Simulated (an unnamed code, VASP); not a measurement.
Two plane-wave programs on BiSb2O2

```xyz
5
Lattice="-2.1610 2.1610 5.2640 2.1610 -2.1610 5.2640 2.1610 2.1610 -5.2640" Properties=species:S:1:pos:R:3 pbc="T T T"
Sb    2.1610    0.0000    2.6320
Sb    0.0000    2.1610    2.6320
Bi    0.0000    0.0000    0.0000
O     0.0000    0.0000    4.0023
O     0.0000    0.0000    6.5256
```

Change from the starting cell: species swapped into the PrAs2Pd2 type (I4/mmm, No. 139).

Alike in both runs: task single point; functional PBE; k mesh 6 × 6 × 6; occupations gaussian, width 0.1 eV; no spin polarisation.

|  | VASP | unnamed code |
| --- | --- | --- |
| version | VASP 6.6.1 | unnamed code |
| potentials or method | VASP PAW PBE potentials, release 64 (Sb, Bi_d, O) | scalar-relativistic, plane waves, PAW |
| plane-wave cutoff (eV) | 520 | 420 |
| valence electrons in the cell | 37 | 57 |

VASP gave:

| Quantity | Value |
| --- | --- |
| gap on the k mesh at the Fermi level (eV) | none |
| pressure (GPa) | 0.8 |
| traceless stress, the component that is largest in VASP (GPa) | -5.87 |
| rms of the force components (eV/Å) | 0.672 |

Q: What did the unnamed code give for the same quantities?

A: gap on the k mesh at the Fermi level (eV): none; pressure (GPa): 1.1; traceless stress, the component that is largest in VASP (GPa): -5.94; rms of the force components (eV/Å): 0.661.

Atom by atom the forces differ by 0.011 eV/Å (rms over components). A gap of «none» marks a metal or a gap that the smearing closes. With one functional, cell and mesh, what is left measures potentials, basis and numerics. VASP's potentials hold 37 valence electrons a cell and the unnamed code's 57, so a difference there can come from the potentials and not from the codes.

Spin-orbit coupling is off throughout.

How long it took:

|  | VASP | unnamed code |
| --- | --- | --- |
| wall time | not given | 12 s |
| run on | 1 core | 1 thread |
| processor | Intel Xeon Platinum 8488C (Sapphire Rapids) | Intel Xeon at 2.5 GHz (Skylake/Cascade Lake) |
| launch command | `mpirun -np 1 vasp_std > vasp.out` | `dft run input.yaml --threads 1 --pin off --max-ram 2560MiB --backend cpu --events-out ev --progress --plain --runs-dir out` |

Each time is that of a single run on a shared host, so it is rough. A run may also have computed things that aren't shown. The unnamed code was a development build. These times show the scale of the cost.
